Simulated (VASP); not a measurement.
Set up this calculation in VASP 6.6.1, as the native input.

| Property | Result |
| --- | --- |
| Task | single point |
| Functional | PBE |
| Dispersion | D3(BJ) |
| Potentials or basis | VASP PAW PBE potentials, release 64 (S, W_sv) |
| Cutoff | 400 eV |
| k mesh | 9 × 9 × 1 |
| Occupations | gaussian, width 0.05 eV |
| Spin | no spin polarisation |
| Dipole correction | yes |
| Further INCAR settings | ALGO = Normal; EDIFF = 1e-06; NBANDS = 35; ISYM = 0; NELMDL = -8 |

The structure of WS2 lies in POSCAR:

```
WS2
1.0
    3.1595456682      0.0000000000      0.0000000000
   -1.5797728341      2.7362468131      0.0000000000
    0.0000000000      0.0000000000     23.8042574330
S W
4 2
Direct
    0.3333333333      0.6666666667      0.1890418137
    0.3333333333      0.6666666667      0.3214605092
    0.3333333333      1.0000000000      0.4575706151
    0.3333333333      1.0000000000      0.5899893106
    0.6666666667      0.3333333333      0.2552511584
    0.0000000000      1.3333333333      0.5237799598
```

The input as run:

INCAR

```
SYSTEM = WS2
PREC = Accurate ; ENCUT = 400
EDIFF = 1E-6 ; ISMEAR = 0
SIGMA = 0.05 ; LREAL = .False.
LASPH = .True. ; NELM = 120
ALGO = Normal ; ISIF = 2
LWAVE = .False. ; LCHARG = .False.
LDIPOL = .True. ; IDIPOL = 3
DIPOL = 0.5 0.5 0.390 ; GGA = PE
IVDW = 12 ; ISYM = 0
NBANDS = 35 ; GGA_COMPAT = .False.
NELMDL = -8
```

KPOINTS

```
Automatic mesh
0
Gamma
  9 9 1
  0 0 0
```

Potentials or basis: VASP PAW PBE potentials, release 64 (S, W_sv).

Launch:

```sh
$ cat potpaw_PBE.64/S/POTCAR potpaw_PBE.64/W_sv/POTCAR > POTCAR
$ mpirun -np 1 vasp_std > vasp.out
```

It gave:

The largest force is 0.057 eV/Å and the band gap on the k mesh is 1.62 eV (least direct gap 1.90 eV). The dispersion energy per atom is -0.359 eV.

Caveat: spin-orbit coupling is left out, which moves the levels of the heavy elements.

Wall time 8.8 min on 1 thread of Intel Xeon 8259CL, with other jobs on the host, peak memory 0.38 GiB.
